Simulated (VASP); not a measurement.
# PaBr2 (P-3m1) in VASP: single point with PBEsol

Aim: the single point of PaBr2 with PBEsol.

Program: VASP 6.6.1. These are calculated values, not measurements. Logs are shortened: lines on timing, memory, paths and dates and some standing lists are left out, and cuts for length are marked.

### 1 The cell of the first run

It takes space group P-3m1 (No. 164, trigonal). Conventional cell: a = 3.490 Å, b = 3.490 Å, c = 11.676 Å, α = 90.00°, β = 90.00°, γ = 120.00°. Pa (site symmetry -3m) has 6 Br at 2.91 Å and 6 Pa at 3.49 Å within 3.8 Å. Br (site symmetry 3m) has 3 Pa at 2.91 Å and 6 Br at 3.49 Å within 3.8 Å.

### 2 Single point, PBEsol, collinear spin

INCAR reads:

```
PREC = Accurate
ENCUT = 520
EDIFF = 1E-6
ISMEAR = 0
SIGMA = 0.05
LREAL = False
LASPH = True
NELM = 150
ALGO = Normal
ISIF = 2
LWAVE = False
LCHARG = False
ISPIN = 2
MAGMOM = 0.35 0 0
LORBIT = 11
LMAXMIX = 6
GGA = PS
NBANDS = 24
```

KPOINTS reads:

```
regular mesh
0
Gamma
  10 10 4
```

POSCAR reads:

```
PaBr2
1.0
    3.4900869091      0.0000000000      0.0000000000
   -1.7450434545      3.0225039247      0.0000000000
    0.0000000000      0.0000000000     11.6762751965
Pa Br
1 2
Direct
    0.0000000000      0.0000000000      0.0000000000
    0.3333333333      0.6666666667      0.1792376355
    0.6666666667      0.3333333333      0.8207623645
```

Potentials or basis: VASP PAW PBE potentials, release 64 (Pa, Br).

Run with:

```sh
> cat potpaw_PBE.64/Pa/POTCAR potpaw_PBE.64/Br/POTCAR > POTCAR
> mpirun -np 1 vasp_std > vasp.out
```

OUTCAR:

```text
PREC = Accurate
   ENCUT = 520
   EDIFF = 1E-6
   ISMEAR = 0
   LREAL = False
   LASPH = True
   NELM = 150
   ISIF = 2
   ISPIN = 2
   LORBIT = 11
   GGA = PS

 ion  position               nearest neighbor table
   1  0.000  0.000  0.000-   2 2.91   3 2.91   2 2.91   3 2.91   3 2.91   2 2.91
   2  0.333  0.667  0.179-   1 2.91   1 2.91   1 2.91
   3  0.667  0.333  0.821-   1 2.91   1 2.91   1 2.91

  LATTYP: Found a hexagonal cell.
 ALAT       =     3.4900869091
 C/A-ratio  =     3.3455542801

  Lattice vectors:

 A1 = (   3.4900869091,   0.0000000000,   0.0000000000)
 A2 = (  -1.7450434545,   3.0225039247,   0.0000000000)
 A3 = (   0.0000000000,   0.0000000000,  11.6762751965)

Analysis of symmetry for initial positions (statically):
=====================================================================
 Subroutine PRICEL returns:
 Original cell was already a primitive cell.

 Routine SETGRP: Setting up the symmetry group for a
 hexagonal supercell.

 Subroutine GETGRP returns: Found 12 space group operations
 (whereof 12 operations were pure point group operations)
 out of a pool of 24 trial point group operations.

The static configuration has the point symmetry D_3d.

Analysis of symmetry for dynamics (positions and initial velocities):
=====================================================================
 Subroutine PRICEL returns:
 Original cell was already a primitive cell.

 Routine SETGRP: Setting up the symmetry group for a
 hexagonal supercell.

 Subroutine GETGRP returns: Found 12 space group operations
 (whereof 12 operations were pure point group operations)
 out of a pool of 24 trial point group operations.

The dynamic configuration has the point symmetry D_3d.

Analysis of structural, dynamic, and magnetic symmetry:
=====================================================================
 Subroutine PRICEL returns:
 Original cell was already a primitive cell.

 Routine SETGRP: Setting up the symmetry group for a
 hexagonal supercell.

 Subroutine GETGRP returns: Found 12 space group operations
 (whereof 12 operations were pure point group operations)
 out of a pool of 24 trial point group operations.

The overall configuration has the point symmetry D_3d.

 Subroutine INISYM returns: Found 12 space group operations
 (whereof 12 operations are pure point group operations),
 and found     1 'primitive' translations

----------------------------------------------------------------------------------------

                                     Primitive cell

  volume of cell :     123.1707

  direct lattice vectors                    reciprocal lattice vectors
     3.490086909  0.000000000  0.000000000     0.286525816  0.165425757  0.000000000
    -1.745043454  3.022503925  0.000000000     0.000000000  0.330851514  0.000000000
     0.000000000  0.000000000 11.676275197     0.000000000  0.000000000  0.085643751

  length of vectors
     3.490086909  3.490086909 11.676275197     0.330851514  0.330851514  0.085643751

  position of ions in fractional coordinates (direct lattice)
     0.000000000  0.000000000  0.000000000
     0.333333333  0.666666667  0.179237636
     0.666666667  0.333333333  0.820762364

  ion indices of the primitive-cell ions
   primitive index   ion index
                 1           1
                 2           2
                 3           3

----------------------------------------------------------------------------------------

 KPOINTS: regular mesh

Automatic generation of k-mesh.
 Grid dimensions read from file:
 generate k-points for:   10   10    4

 Generating k-lattice:

  Cartesian coordinates                     Fractional coordinates (reciprocal lattice)
     0.028652582  0.016542576  0.000000000     0.100000000  0.000000000  0.000000000
     0.000000000  0.033085151  0.000000000     0.000000000  0.100000000  0.000000000
     0.000000000  0.000000000  0.021410938     0.000000000  0.000000000  0.250000000

  Length of vectors
     0.033085151  0.033085151  0.021410938

  Shift w.r.t. Gamma in fractional coordinates (k-lattice)
     0.000000000  0.000000000  0.000000000

 Subroutine IBZKPT returns following result:
 ===========================================

 Found     50 irreducible k-points:

 Following reciprocal coordinates:
            Coordinates               Weight
  0.000000  0.000000  0.000000      1.000000
  0.100000 -0.000000  0.000000      6.000000
  0.200000 -0.000000  0.000000      6.000000
  0.300000 -0.000000  0.000000      6.000000
  0.400000  0.000000  0.000000      6.000000
  0.500000 -0.000000  0.000000      3.000000
[... 16 lines left out ...]
  0.000000  0.400000  0.250000      6.000000
  0.500000 -0.000000  0.250000      6.000000
 [... further k-points ...]
   k-points           NKPTS =     50   k-points in BZ     NKDIM =     50   number of bands    NBANDS=     24
   number of dos      NEDOS =    301   number of ions     NIONS =      3
   total plane-waves  NPLWV =  70560
   dimension x,y,z NGX =    28 NGY =   28 NGZ =   90
   dimension x,y,z NGXF=    56 NGYF=   56 NGZF=  180
   ions per type =               1   2
   NGX,Y,Z   is equivalent  to a cutoff of  13.34, 13.34, 12.81 a.u.
   NGXF,Y,Z  is equivalent  to a cutoff of  26.67, 26.67, 25.63 a.u.
 SYSTEM =  unknown system
   PREC   = accura    normal or accurate (medium, high low for compatibility)
   ISTART =      0    job   : 0-new  1-cont  2-samecut
   ICHARG =      2    charge: 1-file 2-atom 10-const
   ISPIN  =      2    spin polarized calculation?
   LNONCOLLINEAR =      F non collinear calculations
   LSORBIT =      F    spin-orbit coupling
   LASPH  =      T    aspherical Exc in radial PAW
   ENCUT  =  520.0 eV  38.22 Ry    6.18 a.u.   6.49  6.49 21.71*2*pi/ulx,y,z
   NELM   =    150;   NELMIN=  2; NELMDL= -5     # of ELM steps
   EDIFF  = 0.1E-05   stopping-criterion for ELM
   LREAL  =      F    real-space projection
   EDIFFG = 0.1E-04   stopping-criterion for IOM
   NSW    =      0    number of steps for IOM
   IBRION =     -1    ionic relax: 0-MD 1-quasi-New 2-CG
   NFREE  =      0    steps in history (QN), initial steepest desc. (CG)
   ISIF   =      2    stress and relaxation
   ISYM   =      2    0-nonsym 1-usesym 2-fastsym
   POTIM  = 0.5000    time-step for ionic-motion
   TEBEG  =    0.0;   TEEND  =   0.0 temperature during run
   PSTRESS=    0.0 pullay stress
   NELECT =      27.0000    total number of electrons
   NUPDOWN=      -1.0000    fix difference up-down
   EMIN   =  10.00;   EMAX   =-10.00  energy-range for DOS
[... 5 lines left out ...]
     AMIX     =   0.40;   BMIX     =  1.00
     AMIX_MAG =   1.60;   BMIX_MAG =  1.00
  volume/ion in A,a.u.               =      41.06       277.07
  Fermi-wavevector in a.u.,A,eV,Ry     =   0.987098  1.865345 13.257006  0.974362
  Thomas-Fermi vector in A             =   2.118527
   LORBIT       =     11    0 simple, 1 ext, 2 COOP (PROOUT), +10 PAW based schemes
   GGA     = PS    functional components
   LHFCALC =     F    Hartree Fock is set to
   AEXX    =    0.0000 exact exchange contribution
   IVDW    =     0    specifies the selected vdW correction
   LEPSILON=     F    determine dielectric tensor
   LRPA    =     F    only Hartree local field effects (RPA)
 spin polarized calculation
 Gauss-broadening in eV      SIGMA  =   0.05
  energy-cutoff  :      520.00
  volume of cell :      123.17
 maximum number of plane-waves:      3356
 NGX is ok and might be reduce to    28
   NGX = 13   NGY = 13   NGZ = 43

 number of electron      26.9999999 magnetization       0.2765749

 Free energy of the ion-electron system (eV)
  ---------------------------------------------------
  ext. energy  EPLUGINS =         0.00000000
  ---------------------------------------------------
  free energy    TOTEN  =       -17.66724887 eV

  energy without entropy =      -17.66427731  energy(sigma->0) =      -17.66576309

 E-fermi :   2.7589     XC(G=0):  -7.0418

 val. band max:        2.7294374381   @ k =   0.3000   0.3000   0.0000
 cond. band min:       2.7773991502   @ k =   0.3000   0.1000   0.0000
 fundamental gap:      0.0479617121
 Fermi energy:         2.7589468430

 spin component 1

 k-point     1 :       0.0000    0.0000    0.0000
  band No.  band energies     occupation
      1     -39.7334      1.00000
      2     -17.3338      1.00000
      3     -15.1862      1.00000
      4     -15.1862      1.00000
      5     -14.1051      1.00000
      6     -12.7681      1.00000
[... 16 lines left out ...]
     23       5.5843      0.00000
     24       6.9040      0.00000
[... 598 lines left out ...]
      2     -17.3876      1.00000
      3     -16.3164      1.00000
      4     -15.6504      1.00000
      5     -13.4637      1.00000
      6     -12.7225      1.00000
[... 16 lines left out ...]
     23       7.2764      0.00000
     24       8.1102      0.00000

 [... further k-points ...]

 spin component 2

 k-point     1 :       0.0000    0.0000    0.0000
  band No.  band energies     occupation
      1     -39.6052      1.00000
      2     -17.2597      1.00000
      3     -15.0795      1.00000
      4     -15.0795      1.00000
      5     -14.1067      1.00000
      6     -12.7461      1.00000
[... 16 lines left out ...]
     23       5.6045      0.00000
     24       6.9568      0.00000
[... 598 lines left out ...]
      2     -17.2881      1.00000
      3     -16.2184      1.00000
      4     -15.5424      1.00000
      5     -13.4666      1.00000
      6     -12.7136      1.00000
[... 16 lines left out ...]
     23       7.3264      0.00000
     24       8.1474      0.00000

 [... further k-points ...]

------------------------ aborting loop because EDIFF is reached ----------------------------------------

  FORCE on cell =-STRESS in cart. coord.  units (eV):
  Direction    XX          YY          ZZ          XY          YZ          ZX
  --------------------------------------------------------------------------------------
  -------------------------------------------------------------------------------------
  Total       -0.0267099     -0.0267099     -0.0036617     -0.0000000      0.0000000      0.0000000
  in kB       -0.3474363     -0.3474363     -0.0476304     -0.0000000      0.0000000      0.0000000
  external PRESSURE =      -0.2475010 kB  Pullay stress =       0.0000000 kB

 VOLUME and BASIS-vectors are now :
 -----------------------------------------------------------------------------
  energy-cutoff  :      520.00
  volume of cell :      123.17
      direct lattice vectors                 reciprocal lattice vectors
     3.490086909  0.000000000  0.000000000     0.286525816  0.165425757  0.000000000
    -1.745043454  3.022503925  0.000000000     0.000000000  0.330851514  0.000000000
     0.000000000  0.000000000 11.676275197     0.000000000  0.000000000  0.085643751

 POSITION                                       TOTAL-FORCE (eV/Angst)
 -----------------------------------------------------------------------------------
      0.00000      0.00000      0.00000        -0.000000      0.000000      0.000000
     -0.00000      2.01500      2.09283         0.000000      0.000000      0.001984
      1.74504      1.00750      9.58345        -0.000000      0.000000     -0.001984
 -----------------------------------------------------------------------------------
    total drift:                                0.000000     -0.000000     -0.000000

  FREE ENERGIE OF THE ION-ELECTRON SYSTEM (eV)
  ---------------------------------------------------
  free  energy   TOTEN  =       -17.6672488694 eV

  energy  without entropy=      -17.6642773097  energy(sigma->0) =      -17.66576309

 total charge

# of ion       s       p       d       f       tot
--------------------------------------------------
    1        2.154   5.881   1.406   1.279  10.720
    2        1.608   3.236   0.037   0.000   4.882
    3        1.608   3.236   0.037   0.000   4.882
--------------------------------------------------
tot          5.370  12.354   1.480   1.279  20.483

 magnetization (x)

# of ion       s       p       d       f       tot
--------------------------------------------------
    1        0.006   0.009   0.030   0.200   0.245
    2       -0.000  -0.006   0.001   0.000  -0.005
    3       -0.000  -0.006   0.001   0.000  -0.005
--------------------------------------------------
tot          0.006  -0.003   0.031   0.200   0.234
```

Run time: 11 min. Hardware: 1 thread of AMD EPYC 7R43 (Zen 3), shared host; peak memory 0.44 GiB.

What came out:

| Quantity | Value |
| --- | --- |
| Free energy | -17.6672 eV |
| Pressure | 0.0 GPa |
| Net moment | 0.28 μB per cell |
| Site moments | Pa +0.24; Br -0.01 μB |
| Valence electrons inside the program's atomic spheres | Pa 10.72; Br 4.88 |

Caveat: a moment this small can come from the mesh or the smearing; the PAW data sets were made with another functional, which shifts forces and pressure a little; spin-orbit coupling is left out, which moves the levels of the heavy elements.
